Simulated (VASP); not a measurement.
**Li8Nb8AgO24 (a cell with a defect): single point with PBE**

The system is Li8Nb8AgO24 (a cell with a defect).

```
Li Nb O Ag
1.0
     2.59495    1.49820    4.67222
    -5.18990    2.99639    9.34445
     0.00000   -5.99278    9.34445
Li Nb O Ag
8 8 24 1
Direct
  0.72195 0.33351 0.31303
  0.21247 0.11322 0.11253
  0.73812 0.36841 0.85683
  0.22765 0.11582 0.60786
  0.73011 0.85886 0.36322
  0.23004 0.61418 0.11500
  0.71832 0.86037 0.86258
  0.24981 0.62272 0.62262
  0.02640 0.50927 0.50791
  0.49939 0.24432 0.24928
  0.99455 0.51104 0.99906
  0.51256 0.25143 0.76730
  0.98798 0.00139 0.50836
  0.51473 0.77055 0.24419
  0.02494 0.00210 0.99934
  0.49175 0.75252 0.75639
  0.29253 0.32387 0.43470
  0.63821 0.44296 0.13151
  0.88653 0.13291 0.31892
  0.38692 0.06646 0.38986
  0.77288 0.19775 0.06476
  0.13835 0.37889 0.18977
  0.26031 0.31997 0.94682
  0.64965 0.44247 0.65742
  0.90844 0.13771 0.81666
  0.39423 0.06723 0.89358
  0.78107 0.17185 0.58727
  0.17002 0.39019 0.68662
  0.27548 0.82279 0.44314
  0.63992 0.95412 0.13227
  0.88783 0.65044 0.31665
  0.35764 0.59475 0.38021
  0.77023 0.69360 0.07159
  0.13802 0.89801 0.19168
  0.27723 0.81771 0.94691
  0.62928 0.94304 0.63772
  0.88927 0.64176 0.81564
  0.38813 0.56656 0.89241
  0.75797 0.69504 0.57465
  0.13327 0.87854 0.69869
  0.78356 0.41353 0.43023
```

| Item | Value |
| --- | --- |
| Program | VASP 6.6.1 |
| Task | single point |
| Functional | PBE |
| Potentials or basis | VASP PAW PBE potentials, release 64 (Li_sv, Nb_sv, O, Ag) |
| Cutoff | 650 eV |
| k mesh | 1 × 1 × 1, shifted |
| Occupations | gaussian, width 0.01 eV |
| Spin | collinear spin |
| Fixed moment | 2 μB |

| Item | Value |
| --- | --- |
| Largest force | 0.060 eV/Å |
| Net moment | 2.00 μB per cell |
| Site moments | Li +0.00; Nb +0.31, +0.13, +0.23, +0.30, +0.15, +0.22, +0.18, +0.19; O -0.00, +0.00, -0.01, +0.01, -0.02 (each value once); Ag +0.00 μB |
| Valence electrons inside the program's atomic spheres | Li 2.14, 2.07, 2.06 (each value once); Nb 10.43, 10.49, 10.44, 10.42, 10.45 (each value once); O 5.05, 5.08, 5.09, 5.07, 5.06 (each value once); Ag 10.00 |

Forces on the atoms (eV/Å):
```
Li  -0.001  0.000  0.014
Li  -0.005 -0.001  0.001
Li   0.004  0.002  0.001
Li   0.003  0.003 -0.009
Li   0.003  0.002  0.000
Li  -0.001 -0.002  0.000
Li  -0.002 -0.002 -0.004
Li   0.004 -0.002 -0.005
Nb  -0.003  0.031  0.051
Nb   0.005  0.012 -0.023
Nb   0.010 -0.005 -0.014
Nb  -0.027 -0.013  0.002
Nb  -0.003  0.006  0.020
Nb   0.001 -0.020 -0.008
Nb   0.003 -0.029  0.034
Nb   0.020  0.002  0.013
O   -0.007  0.006 -0.002
O    0.003  0.038 -0.017
O    0.028 -0.031 -0.009
O   -0.015  0.015 -0.008
O    0.005 -0.019 -0.002
O    0.005 -0.004  0.000
O   -0.023  0.011  0.005
O    0.023  0.018  0.003
O   -0.003  0.001 -0.008
O   -0.010 -0.004 -0.019
O   -0.001  0.009 -0.003
O   -0.009  0.016 -0.021
O   -0.016  0.013  0.002
O    0.017  0.002 -0.004
O   -0.004 -0.018  0.002
O   -0.011 -0.004 -0.018
O    0.019 -0.006 -0.009
O    0.015  0.015 -0.001
O   -0.019  0.002  0.008
O    0.002  0.016  0.010
O    0.003 -0.022  0.007
O   -0.017 -0.016 -0.008
O    0.010 -0.015 -0.007
O   -0.010  0.013 -0.021
Ag   0.001 -0.020  0.042
```

It took 7.9 min on 1 thread of Intel(R) Xeon(R) 6975P-C (Granite Rapids) (shared host), peak memory 1.3 GiB.

Caveat: the k points lie up to 1.14 Å⁻¹ apart, too coarse for converged energies, forces and pressures; the cell carries a net charge on a neutralising background, which shifts energy and pressure; the total moment is fixed, so each spin has its own Fermi level and the state may be an excited one.
